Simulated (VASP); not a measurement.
# Be3ZnSe4 (F-43m) in VASP: single point with PBE

Aim: the single point of Be3ZnSe4 with PBE.

All numbers are computed with VASP 6.6.1; they aren't measurements. Logs are shortened: lines on timing, memory, paths and dates and some standing lists are left out, and cuts for length are marked.

## 1. The cell of the first run

It takes space group F-43m (No. 216, cubic). The conventional cell has a = 9.790 Å, b = 9.790 Å, c = 9.790 Å, α = 90.00°, β = 90.00°, γ = 90.00°. Within 5.3 Å of Be (site symmetry -43m) lie 12 Se at 4.06 Å and 10 Be at 4.24 to 4.89 Å and 4 Zn at 4.24 Å. Be (site symmetry -43m) has 4 Se at 2.12 Å within 2.8 Å. Within 2.8 Å of Be (site symmetry -43m) lie 4 Se at 2.12 Å. Zn (site symmetry -43m) has 12 Se at 4.06 Å and 14 Be at 4.24 to 4.89 Å within 5.3 Å. Se (site symmetry 3m) has 2 Be at 2.12 Å within 2.8 Å.

The cell was generated, and may not be a known phase.

## 2. Single point, PBE

The input, INCAR:

```
SYSTEM = Be3ZnSe4
PREC = Accurate
ENCUT = 600
EDIFF = 1E-6
ISMEAR = 0
SIGMA = 0.15
LREAL = .False.
LASPH = .True.
NELM = 120
ALGO = Normal
ISIF = 2
LWAVE = .False.
LCHARG = .False.
GGA = PE
NBANDS = 31
GGA_COMPAT = .False.
```

The input, KPOINTS:

```
regular mesh
0
Gamma
  3 3 3
  0 0 0
```

The input, POSCAR:

```
Be3ZnSe4
1.0
    0.0000000000      4.8947932498      4.8947932498
    4.8947932498      0.0000000000      4.8947932498
    4.8947932498      4.8947932498      0.0000000000
Be Zn Se
3 1 4
Direct
    0.7500000000      0.7500000000      0.7500000000
    0.0000000000      0.0000000000      0.0000000000
    0.2500000000      0.2500000000      0.2500000000
    0.5000000000      0.5000000000      0.5000000000
    0.1249070213      0.1249070213      0.1249070213
    0.1249070213      0.1249070213      0.6252789362
    0.1249070213      0.6252789362      0.1249070213
    0.6252789362      0.1249070213      0.1249070213
```

Potentials or basis: VASP PAW PBE potentials, release 64 (Be, Zn, Se).

Run with:

```bash
$ cat potpaw_PBE.64/Be/POTCAR potpaw_PBE.64/Zn/POTCAR potpaw_PBE.64/Se/POTCAR > POTCAR
$ mpirun -np 1 vasp_std > vasp.out
```

OUTCAR:

```text
SYSTEM = Be3ZnSe4
   PREC = Accurate
   ENCUT = 600
   EDIFF = 1E-6
   ISMEAR = 0
   LREAL = .False.
   LASPH = .True.
   NELM = 120
   ISIF = 2
   GGA = PE

 ion  position               nearest neighbor table
   1  0.750  0.750  0.750-
   2  0.000  0.000  0.000-   6 2.12   7 2.12   8 2.12   5 2.12
   3  0.250  0.250  0.250-   5 2.12   6 2.12   7 2.12   8 2.12
   4  0.500  0.500  0.500-
   5  0.125  0.125  0.125-   2 2.12   3 2.12
   6  0.125  0.125  0.625-   2 2.12   3 2.12
   7  0.125  0.625  0.125-   2 2.12   3 2.12
   8  0.625  0.125  0.125-   2 2.12   3 2.12

  LATTYP: Found a face centered cubic cell.
 ALAT       =     9.7895864996

  Lattice vectors:

 A1 = (   0.0000000000,   4.8947932498,   4.8947932498)
 A2 = (   4.8947932498,   0.0000000000,   4.8947932498)
 A3 = (   4.8947932498,   4.8947932498,   0.0000000000)

Analysis of symmetry for initial positions (statically):
=====================================================================
 Subroutine PRICEL returns:
 Original cell was already a primitive cell.

 Routine SETGRP: Setting up the symmetry group for a
 face centered cubic supercell.

 Subroutine GETGRP returns: Found 24 space group operations
 (whereof 24 operations were pure point group operations)
 out of a pool of 48 trial point group operations.

The static configuration has the point symmetry T_d .

Analysis of symmetry for dynamics (positions and initial velocities):
=====================================================================
 Subroutine PRICEL returns:
 Original cell was already a primitive cell.

 Routine SETGRP: Setting up the symmetry group for a
 face centered cubic supercell.

 Subroutine GETGRP returns: Found 24 space group operations
 (whereof 24 operations were pure point group operations)
 out of a pool of 48 trial point group operations.

The dynamic configuration has the point symmetry T_d .

 Subroutine INISYM returns: Found 24 space group operations
 (whereof 24 operations are pure point group operations),
 and found     1 'primitive' translations

----------------------------------------------------------------------------------------

                                     Primitive cell

  volume of cell :     234.5487

  direct lattice vectors                    reciprocal lattice vectors
     0.000000000  4.894793250  4.894793250    -0.102149360  0.102149360  0.102149360
     4.894793250  0.000000000  4.894793250     0.102149360 -0.102149360  0.102149360
     4.894793250  4.894793250  0.000000000     0.102149360  0.102149360 -0.102149360

  length of vectors
     6.922282999  6.922282999  6.922282999     0.176927882  0.176927882  0.176927882

  position of ions in fractional coordinates (direct lattice)
     0.750000000  0.750000000  0.750000000
     0.000000000  0.000000000  0.000000000
     0.250000000  0.250000000  0.250000000
     0.500000000  0.500000000  0.500000000
     0.124907021  0.124907021  0.124907021
     0.124907021  0.124907021  0.625278936
     0.124907021  0.625278936  0.124907021
     0.625278936  0.124907021  0.124907021

  ion indices of the primitive-cell ions
   primitive index   ion index
                 1           1
                 2           2
                 3           3
                 4           4
                 5           5
                 6           6
                 7           7
                 8           8

----------------------------------------------------------------------------------------

 KPOINTS: regular mesh

Automatic generation of k-mesh.
 Grid dimensions read from file:
 generate k-points for:    3    3    3

 Generating k-lattice:

  Cartesian coordinates                     Fractional coordinates (reciprocal lattice)
    -0.034049787  0.034049787  0.034049787     0.333333333  0.000000000  0.000000000
     0.034049787 -0.034049787  0.034049787     0.000000000  0.333333333  0.000000000
     0.034049787  0.034049787 -0.034049787     0.000000000  0.000000000  0.333333333

  Length of vectors
     0.058975961  0.058975961  0.058975961

  Shift w.r.t. Gamma in fractional coordinates (k-lattice)
     0.000000000  0.000000000  0.000000000

 Subroutine IBZKPT returns following result:
 ===========================================

 Found      4 irreducible k-points:

 Following reciprocal coordinates:
            Coordinates               Weight
  0.000000  0.000000  0.000000      1.000000
  0.333333  0.000000  0.000000      8.000000
  0.333333  0.333333  0.000000      6.000000
 -0.333333  0.333333  0.000000     12.000000
   k-points           NKPTS =      4   k-points in BZ     NKDIM =      4   number of bands    NBANDS=     31
   number of dos      NEDOS =    301   number of ions     NIONS =      8
   total plane-waves  NPLWV = 175616
   dimension x,y,z NGX =    56 NGY =   56 NGZ =   56
   dimension x,y,z NGXF=   112 NGYF=  112 NGZF=  112
   ions per type =               3   1   4
   NGX,Y,Z   is equivalent  to a cutoff of  13.45, 13.45, 13.45 a.u.
   NGXF,Y,Z  is equivalent  to a cutoff of  26.90, 26.90, 26.90 a.u.
 SYSTEM =  Be3ZnSe4
   PREC   = accura    normal or accurate (medium, high low for compatibility)
   ISTART =      0    job   : 0-new  1-cont  2-samecut
   ICHARG =      2    charge: 1-file 2-atom 10-const
   ISPIN  =      1    spin polarized calculation?
   LNONCOLLINEAR =      F non collinear calculations
   LSORBIT =      F    spin-orbit coupling
   LASPH  =      T    aspherical Exc in radial PAW
   ENCUT  =  600.0 eV  44.10 Ry    6.64 a.u.  13.83 13.83 13.83*2*pi/ulx,y,z
   NELM   =    120;   NELMIN=  2; NELMDL= -5     # of ELM steps
   EDIFF  = 0.1E-05   stopping-criterion for ELM
   LREAL  =      F    real-space projection
   EDIFFG = 0.1E-04   stopping-criterion for IOM
   NSW    =      0    number of steps for IOM
   IBRION =     -1    ionic relax: 0-MD 1-quasi-New 2-CG
   NFREE  =      0    steps in history (QN), initial steepest desc. (CG)
   ISIF   =      2    stress and relaxation
   ISYM   =      2    0-nonsym 1-usesym 2-fastsym
   POTIM  = 0.5000    time-step for ionic-motion
   TEBEG  =    0.0;   TEEND  =   0.0 temperature during run
   PSTRESS=    0.0 pullay stress
   NELECT =      42.0000    total number of electrons
   NUPDOWN=      -1.0000    fix difference up-down
   EMIN   =  10.00;   EMAX   =-10.00  energy-range for DOS
   EFERMI =   0.00;   METHOD = LEGACY
   ISMEAR =     0;   SIGMA  =   0.15  broadening in eV -4-tet -1-fermi 0-gaus
   EFERMI_NEDOS =   21; number of points for ismear=-14 and -15
   IALGO  =     38    algorithm
   IMIX   =      4    mixing-type and parameters
     AMIX     =   0.40;   BMIX     =  1.00
     AMIX_MAG =   1.60;   BMIX_MAG =  1.00
  volume/ion in A,a.u.               =      29.32       197.85
  Fermi-wavevector in a.u.,A,eV,Ry     =   0.922742  1.743729 11.584716  0.851453
  Thomas-Fermi vector in A             =   2.048302
   LORBIT       =      0    0 simple, 1 ext, 2 COOP (PROOUT), +10 PAW based schemes
   GGA     = PE    functional components
   LHFCALC =     F    Hartree Fock is set to
   AEXX    =    0.0000 exact exchange contribution
   IVDW    =     0    specifies the selected vdW correction
   LEPSILON=     F    determine dielectric tensor
   LRPA    =     F    only Hartree local field effects (RPA)
 non-spin polarized calculation
 Gauss-broadening in eV      SIGMA  =   0.15
  energy-cutoff  :      600.00
  volume of cell :      234.55
 maximum number of plane-waves:      7837
   NGX = 27   NGY = 27   NGZ = 27

 number of electron      41.9999987 magnetization

 Free energy of the ion-electron system (eV)
  ---------------------------------------------------
  ext. energy  EPLUGINS =         0.00000000
  ---------------------------------------------------
  free energy    TOTEN  =       -20.97788151 eV

  energy without entropy =      -20.83999025  energy(sigma->0) =      -20.90893588

 E-fermi :  -0.1628     XC(G=0):  -7.6143

 val. band max:       -0.2029290981   @ k =   0.3333   0.3333   0.0000
 cond. band min:      -0.1269824232   @ k =   0.3333   0.0000   0.0000
 fundamental gap:      0.0759466748
 Fermi energy:        -0.1628304357

 k-point     1 :       0.0000    0.0000    0.0000
  band No.  band energies     occupation
      1     -13.3879      2.00000
      2     -12.0613      2.00000
      3     -12.0613      2.00000
      4     -12.0613      2.00000
      5      -6.4994      2.00000
      6      -5.2309      2.00000
      7      -5.2309      2.00000
      8      -5.2309      2.00000
      9      -5.2286      2.00000
     10      -5.2286      2.00000
     11      -4.0630      2.00000
     12      -4.0630      2.00000
     13      -4.0630      2.00000
     14      -1.9684      2.00000
     15      -1.9684      2.00000
     16      -1.6171      2.00000
     17      -0.5828      1.99992
     18      -0.5828      1.99992
     19      -0.5828      1.99992
     20      -0.0204      0.17925
     21       0.3322      0.00000
     22       0.3322      0.00000
     23       0.3322      0.00000
     24       2.3823      0.00000
     25       2.3823      0.00000
     26       2.3823      0.00000
     27       3.8021      0.00000
     28       4.3886      0.00000
     29       4.3886      0.00000
     30       4.3886      0.00000
     31       5.2271      0.00000

 k-point     2 :       0.3333    0.0000    0.0000
  band No.  band energies     occupation
      1     -13.2094      2.00000
      2     -12.3620      2.00000
      3     -12.0682      2.00000
      4     -12.0682      2.00000
      5      -5.9639      2.00000
      6      -5.2296      2.00000
      7      -5.2296      2.00000
      8      -5.2260      2.00000
      9      -5.2258      2.00000
     10      -5.2258      2.00000
     11      -4.0503      2.00000
     12      -3.8278      2.00000
     13      -3.8278      2.00000
     14      -2.3272      2.00000
     15      -1.8757      2.00000
     16      -1.8757      2.00000
     17      -1.0697      2.00000
     18      -1.0697      2.00000
     19      -0.7020      2.00000
     20      -0.3397      1.90468
     21      -0.1270      0.73538
     22      -0.1270      0.73538
     23       0.3399      0.00000
     24       2.8820      0.00000
     25       2.9000      0.00000
     26       2.9000      0.00000
     27       3.9915      0.00000
     28       4.5401      0.00000
     29       4.8814      0.00000
     30       4.8814      0.00000
     31       5.3752      0.00000

 k-point     3 :       0.3333    0.3333    0.0000
  band No.  band energies     occupation
      1     -13.1217      2.00000
      2     -12.4778      2.00000
      3     -12.0760      2.00000
      4     -12.0760      2.00000
      5      -5.6832      2.00000
      6      -5.2299      2.00000
      7      -5.2274      2.00000
      8      -5.2274      2.00000
      9      -5.2272      2.00000
     10      -5.2235      2.00000
     11      -4.4344      2.00000
     12      -3.5589      2.00000
     13      -3.5589      2.00000
     14      -2.3549      2.00000
     15      -2.1718      2.00000
     16      -1.5293      2.00000
     17      -1.5258      2.00000
     18      -1.5258      2.00000
     19      -0.4257      1.98680
     20      -0.3649      1.94320
     21      -0.2029      1.29461
     22       0.0563      0.03884
     23       0.0563      0.03884
     24       2.8116      0.00000
     25       2.8116      0.00000
     26       3.1795      0.00000
     27       4.4383      0.00000
     28       4.7036      0.00000
     29       4.7404      0.00000
     30       4.7404      0.00000
     31       4.9904      0.00000

 k-point     4 :      -0.3333    0.3333    0.0000
  band No.  band energies     occupation
      1     -12.9751      2.00000
      2     -12.6600      2.00000
      3     -12.0828      2.00000
      4     -12.0755      2.00000
      5      -5.3476      2.00000
      6      -5.2293      2.00000
      7      -5.2283      2.00000
      8      -5.2253      2.00000
      9      -5.2246      2.00000
     10      -5.2149      2.00000
     11      -4.5386      2.00000
     12      -3.5030      2.00000
     13      -3.4330      2.00000
     14      -2.8289      2.00000
     15      -2.0595      2.00000
     16      -1.9535      2.00000
     17      -1.1483      2.00000
     18      -0.9260      2.00000
     19      -0.8597      2.00000
     20      -0.7154      2.00000
     21      -0.2780      1.72236
     22      -0.2101      1.34419
     23       0.0901      0.01710
     24       2.4944      0.00000
     25       3.1064      0.00000
     26       3.2561      0.00000
     27       4.4940      0.00000
     28       4.9067      0.00000
     29       5.0047      0.00000
     30       5.0793      0.00000
     31       5.7879      0.00000

------------------------ aborting loop because EDIFF is reached ----------------------------------------

  FORCE on cell =-STRESS in cart. coord.  units (eV):
  Direction    XX          YY          ZZ          XY          YZ          ZX
  --------------------------------------------------------------------------------------
  -------------------------------------------------------------------------------------
  Total        0.1406061      0.1406061      0.1406061      0.0000000     -0.0000000     -0.0000000
  in kB        0.9604656      0.9604656      0.9604656      0.0000000     -0.0000000     -0.0000000
  external PRESSURE =       0.9604656 kB  Pullay stress =       0.0000000 kB

 VOLUME and BASIS-vectors are now :
 -----------------------------------------------------------------------------
  energy-cutoff  :      600.00
  volume of cell :      234.55
      direct lattice vectors                 reciprocal lattice vectors
     0.000000000  4.894793250  4.894793250    -0.102149360  0.102149360  0.102149360
     4.894793250  0.000000000  4.894793250     0.102149360 -0.102149360  0.102149360
     4.894793250  4.894793250  0.000000000     0.102149360  0.102149360 -0.102149360

 POSITION                                       TOTAL-FORCE (eV/Angst)
 -----------------------------------------------------------------------------------
      7.34219      7.34219      7.34219        -0.000000      0.000000     -0.000000
      0.00000      0.00000      0.00000        -0.000000      0.000000     -0.000000
      2.44740      2.44740      2.44740        -0.000000      0.000000     -0.000000
      4.89479      4.89479      4.89479        -0.000000      0.000000     -0.000000
      1.22279      1.22279      1.22279         0.000231      0.000231      0.000231
      3.67201      3.67201      1.22279        -0.000231     -0.000231      0.000231
      3.67201      1.22279      3.67201        -0.000231      0.000231     -0.000231
      1.22279      3.67201      3.67201         0.000231     -0.000231     -0.000231
 -----------------------------------------------------------------------------------
    total drift:                               -0.000000     -0.000000     -0.000000

  FREE ENERGIE OF THE ION-ELECTRON SYSTEM (eV)
  ---------------------------------------------------
  free  energy   TOTEN  =       -20.9778815129 eV

  energy  without entropy=      -20.8399902545  energy(sigma->0) =      -20.90893588
```

Run time: 69 s. Hardware: 1 thread of Intel Xeon 8259CL, shared host; peak memory 0.43 GiB.

Results:

```
Free energy            : -20.9779 eV
Pressure               : 0.1 GPa
Band gap on the k mesh : zero (bands 21 and 22 overlap by 0.54 eV)
```

Caveat: the k points lie up to 0.37 Å⁻¹ apart, too coarse for converged energies and pressures of a metal; semilocal functionals underestimate gaps, and a narrow one can read as zero.

The gap in the log of VASP goes by the Fermi energy; the results here count the filled bands.